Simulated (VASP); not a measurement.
# SiO2 (Stishovite) (P1) in VASP: settings compared, part 2 of 2

VASP 6.6.1. Earlier steps stand in the parts before.

### 4 Single point, r2SCAN

The input, POSCAR:

```
SiO2
1.0
    4.1851894793      0.0000000000      0.0000000000
    0.0000000000      8.3703789585      0.0000000000
    0.0000000000      0.0000000000      5.3376791313
Si O
8 16
Direct
   -0.0114396254     -0.0014535782     -0.0267616311
    0.5047310308      0.2515607729      0.2461537997
   -0.0062448785     -0.0007769063      0.4810259172
    0.5043303321      0.2488219482      0.7575640837
    0.0292486160      0.4939270994      0.0191585139
    0.4933255735      0.7469323708      0.2548431568
   -0.0167459563      0.4929318040      0.5076155635
    0.5125493148      0.7437585599      0.7537245872
    0.3287879812      0.1613717858     -0.0030854234
    0.1857837032      0.3876885403      0.2433407794
    0.7149855496      0.3516155021     -0.0063387100
    0.8101389475      0.1153461516      0.2434591829
    0.2843907082      0.1516784373      0.5198324837
    0.1934086865      0.4070042727      0.7459719669
    0.6693928707      0.3521552626      0.4947700930
    0.8134601831      0.1074248854      0.7554575501
    0.2927616554      0.6445635289     -0.0107496158
    0.2211749324      0.9207925995      0.2425130788
    0.6975531250      0.8476342631      0.0064426878
    0.8028057073      0.6046340345      0.2482483430
    0.3173225505      0.6369632757      0.5074025496
    0.1684334732      0.8913579704      0.7379707366
    0.6852349252      0.8585821545      0.5058629291
    0.7972413236      0.6038409999      0.7806203591
```

The input, INCAR.step1:

```
PREC = Accurate ; ENCUT = 520
ISMEAR = -1 ; SIGMA = 0.112
LREAL = Auto ; LASPH = True
NELM = 60 ; NBANDS = 82
GGA = PE ; ALGO = Normal
EDIFF = 1E-4 ; LWAVE = True
LCHARG = False
```

The input, INCAR.step2:

```
PREC = Accurate ; ENCUT = 520
EDIFF = 1E-6 ; ISMEAR = -1
SIGMA = 0.112 ; LREAL = Auto
LASPH = True ; NELM = 60
ALGO = Normal ; ISIF = 2
LWAVE = False ; LCHARG = True
METAGGA = R2SCAN ; LMIXTAU = True
LELF = True ; LVHAR = True
NBANDS = 82 ; ISTART = 1
```

The input, KPOINTS:

```
regular mesh
0
Gamma
  4 2 2
```

Potentials or basis: VASP PAW PBE potentials, release 64 (Si, O).

Started as:

```
cat potpaw_PBE.64/Si/POTCAR potpaw_PBE.64/O/POTCAR > POTCAR
cp INCAR.step1 INCAR
mpirun -np 1 vasp_std > vasp.out
cp INCAR.step2 INCAR
mpirun -np 1 vasp_std > vasp.out
```

OUTCAR:

```text
PREC = Accurate
   ENCUT = 520
   EDIFF = 1E-6
   ISMEAR = -1
   LREAL = Auto
   LASPH = True
   NELM = 60
   ISIF = 2
   METAGGA = R2SCAN
   ISTART = 1

 ion  position               nearest neighbor table
   1  0.989  0.999  0.973-  16 1.65  22 1.72  19 1.76  18 1.85  12 1.90   9 1.98   3 2.63   3 2.71
                             4 3.13   8 3.14
   2  0.505  0.252  0.246-   9 1.70  12 1.71  15 1.72  10 1.76  11 1.81  13 1.92   4 2.61   4 2.73
                             5 3.09
   3  0.994  0.999  0.481-  18 1.72  23 1.75  12 1.77  13 1.78  22 1.80  16 1.88   1 2.63   1 2.71
[... 13 lines left out ...]
  11  0.715  0.352  0.994-   4 1.76   5 1.78   2 1.81
  12  0.810  0.115  0.243-   2 1.71   3 1.77   1 1.90
  13  0.284  0.152  0.520-   4 1.77   3 1.78   2 1.92
  14  0.193  0.407  0.746-   7 1.71   5 1.77   4 1.86
[... 8 lines left out ...]
  23  0.685  0.859  0.506-   3 1.75   8 1.79   6 1.82
  24  0.797  0.604  0.781-   8 1.68   5 1.85   7 1.90

  LATTYP: Found a simple orthorhombic cell.
 ALAT       =     4.1851894793
 B/A-ratio  =     1.2753733511
 C/A-ratio  =     2.0000000000

  Lattice vectors:

 A1 = (  -4.1851894793,   0.0000000000,   0.0000000000)
 A2 = (   0.0000000000,   0.0000000000,   5.3376791313)
 A3 = (   0.0000000000,   8.3703789585,   0.0000000000)

Analysis of symmetry for initial positions (statically):
=====================================================================
 Subroutine PRICEL returns:
 Original cell was already a primitive cell.

 Routine SETGRP: Setting up the symmetry group for a
 simple orthorhombic supercell.

 Subroutine GETGRP returns: Found  1 space group operations
 (whereof  1 operations were pure point group operations)
 out of a pool of  8 trial point group operations.

The static configuration has the point symmetry C_1 .

Analysis of symmetry for dynamics (positions and initial velocities):
=====================================================================
 Subroutine PRICEL returns:
[... 164 lines left out ...]
   LORBIT       =      0    0 simple, 1 ext, 2 COOP (PROOUT), +10 PAW based schemes
   METAGGA = R2SCAN    functional components
   LHFCALC =     F    Hartree Fock is set to
   AEXX    =    0.0000 exact exchange contribution
   IVDW    =     0    specifies the selected vdW correction
   LEPSILON=     F    determine dielectric tensor
   LRPA    =     F    only Hartree local field effects (RPA)
 non-spin polarized calculation
  energy-cutoff  :      520.00
  volume of cell :      186.99
 maximum number of plane-waves:      5056
 NGX is ok and might be reduce to    32
   NGX = 15   NGY = 31   NGZ = 19

 number of electron     128.0000025 magnetization

 Free energy of the ion-electron system (eV)
  ---------------------------------------------------
  ext. energy  EPLUGINS =         0.00000000
  ---------------------------------------------------
  free energy    TOTEN  =      -231.97655469 eV

  energy without entropy =     -231.97655469  energy(sigma->0) =     -231.97655469

 E-fermi :  10.3405     XC(G=0): -12.8788

 val. band max:        7.9265602744   @ k =   0.0000   0.0000   0.0000
 cond. band min:      13.8146594891   @ k =   0.0000   0.0000   0.0000
 fundamental gap:      5.8880992147
 Fermi energy:        10.3405291103

 k-point     1 :       0.0000    0.0000    0.0000
  band No.  band energies     occupation
      1     -15.7333      2.00000
      2     -14.5560      2.00000
      3     -14.4281      2.00000
      4     -13.0931      2.00000
      5     -13.0471      2.00000
      6     -12.8122      2.00000
[... 937 lines left out ...]
     75      19.5022      0.00000
     76      19.7029      0.00000
 [bands above 76 left out]

------------------------ aborting loop because EDIFF is reached ----------------------------------------

  FORCE on cell =-STRESS in cart. coord.  units (eV):
  Direction    XX          YY          ZZ          XY          YZ          ZX
  --------------------------------------------------------------------------------------
  -------------------------------------------------------------------------------------
  Total        3.2347856     -1.2288503      7.1462101     -1.1076997     -1.6247740     -0.3994206
  in kB       27.7168179    -10.5292359     61.2313246     -9.4911733    -13.9216540     -3.4223805
  external PRESSURE =      26.1396355 kB  Pullay stress =       0.0000000 kB

 VOLUME and BASIS-vectors are now :
 -----------------------------------------------------------------------------
  energy-cutoff  :      520.00
  volume of cell :      186.99
      direct lattice vectors                 reciprocal lattice vectors
     4.185189479  0.000000000  0.000000000     0.238937808  0.000000000  0.000000000
     0.000000000  8.370378958  0.000000000     0.000000000  0.119468904  0.000000000
     0.000000000  0.000000000  5.337679131     0.000000000  0.000000000  0.187347342

 POSITION                                       TOTAL-FORCE (eV/Angst)
 -----------------------------------------------------------------------------------
      4.13731      8.35821      5.19483         1.165157      0.208423      2.933066
      2.11239      2.10566      1.31389        -0.233942     -0.370160      0.487121
      4.15905      8.36388      2.56756         0.672025      1.504643      1.360239
      2.11072      2.08273      4.04363        -0.246565      1.102341     -1.724708
      0.12241      4.13436      0.10226        -3.343188      1.130556     -3.800547
      2.06466      6.25211      1.36027         0.069258      0.477239     -0.385382
[... 16 lines left out ...]
      2.86784      7.18666      2.70013        -0.671456     -1.608744     -0.996354
      3.33661      5.05438      4.16670         1.544534     -1.703635     -3.198058
 -----------------------------------------------------------------------------------
    total drift:                               -0.000853     -0.016758     -0.016618

  FREE ENERGIE OF THE ION-ELECTRON SYSTEM (eV)
  ---------------------------------------------------
  free  energy   TOTEN  =      -231.9765546935 eV

  energy  without entropy=     -231.9765546933  energy(sigma->0) =     -231.97655469
```

OUTCAR.step1:

```text
PREC = Accurate
   ENCUT = 520
   ISMEAR = -1
   LREAL = Auto
   LASPH = True
[... 1235 lines left out ...]
      0.12241      4.13436      0.10226        -3.273993      1.125369     -3.672396
      2.06466      6.25211      1.36027        -0.028221      0.455568     -0.351734
[... 16 lines left out ...]
      2.86784      7.18666      2.70013        -0.667183     -1.485302     -0.953444
      3.33661      5.05438      4.16670         1.550526     -1.698253     -3.022204
 -----------------------------------------------------------------------------------
    total drift:                                0.001244     -0.013599     -0.015869

  FREE ENERGIE OF THE ION-ELECTRON SYSTEM (eV)
  ---------------------------------------------------
  free  energy   TOTEN  =      -182.0601690094 eV

  energy  without entropy=     -182.0601690092  energy(sigma->0) =     -182.06016901
```

OSZICAR.step1:

```text
N       E                     dE             d eps       ncg     rms          rms(c)
DAV:   1     0.692906564293E+03    0.69291E+03   -0.72107E+04  1968   0.153E+03
DAV:   2    -0.160728626241E+03   -0.85364E+03   -0.83073E+03  2344   0.338E+02
DAV:   3    -0.200886379065E+03   -0.40158E+02   -0.39899E+02  2392   0.753E+01
DAV:   4    -0.201348373529E+03   -0.46199E+00   -0.46064E+00  2360   0.895E+00
DAV:   5    -0.201355076057E+03   -0.67025E-02   -0.66971E-02  2320   0.975E-01    0.355E+01
DAV:   6    -0.181894146335E+03    0.19461E+02   -0.73034E+01  2288   0.304E+01    0.162E+01
DAV:   7    -0.181991097966E+03   -0.96952E-01   -0.27467E+00  2328   0.593E+00    0.589E+00
DAV:   8    -0.182032110243E+03   -0.41012E-01   -0.11537E-01  2320   0.158E+00    0.257E+00
DAV:   9    -0.182059144641E+03   -0.27034E-01   -0.45425E-02  2336   0.112E+00    0.448E-01
DAV:  10    -0.182059861532E+03   -0.71689E-03   -0.46282E-03  2344   0.320E-01    0.280E-01
DAV:  11    -0.182060087240E+03   -0.22571E-03   -0.59257E-04  2304   0.123E-01    0.137E-01
DAV:  12    -0.182060169009E+03   -0.81769E-04   -0.15722E-04  1352   0.653E-02
   1 F= -.18206017E+03 E0= -.18206017E+03  d E =-.186176E-09
```

Wall time 6.2 min (1 thread of Intel Xeon Platinum 8488C (Sapphire Rapids), shared host); peak memory 0.34 GiB.

Results:

| Property | Result |
| --- | --- |
| Free energy | -231.9766 eV |
| Pressure | 2.6 GPa |
| Largest force | 5.186 eV/Å |
| Band gap on the k mesh | 5.89 eV, direct |

Forces on the atoms (eV/Å):
```
Si   1.165  0.208  2.933
Si  -0.234 -0.370  0.487
Si   0.672  1.505  1.360
Si  -0.247  1.102 -1.725
Si  -3.343  1.131 -3.801
Si   0.069  0.477 -0.385
Si  -0.006  1.292  0.724
Si  -1.129  0.317  0.030
O   -2.153 -2.015  0.294
O    0.078  1.464  2.303
O   -1.532  0.012  0.798
O    1.049 -2.890  0.350
O    2.117  0.729 -1.642
O   -0.108 -0.930  0.791
O    1.341  0.292  0.892
O   -0.477 -0.844 -1.711
O    2.077  2.431  2.697
O   -1.802 -1.830 -0.627
O   -1.084  0.153 -0.220
O    1.504 -1.696  1.692
O   -0.033  2.133 -1.563
O    1.201  0.641  0.517
O   -0.671 -1.609 -0.996
O    1.545 -1.704 -3.198
```

Stress tensor (GPa, compression positive):
```
 2.77 -0.95 -0.34
-0.95 -1.05 -1.39
-0.34 -1.39  6.12
```

Caveat: the k points lie up to 0.59 Å⁻¹ apart; the PAW data sets were made with another functional, which shifts forces and pressure a little. r2SCAN opens gaps a little over a GGA but as a rule still falls short of measured ones.
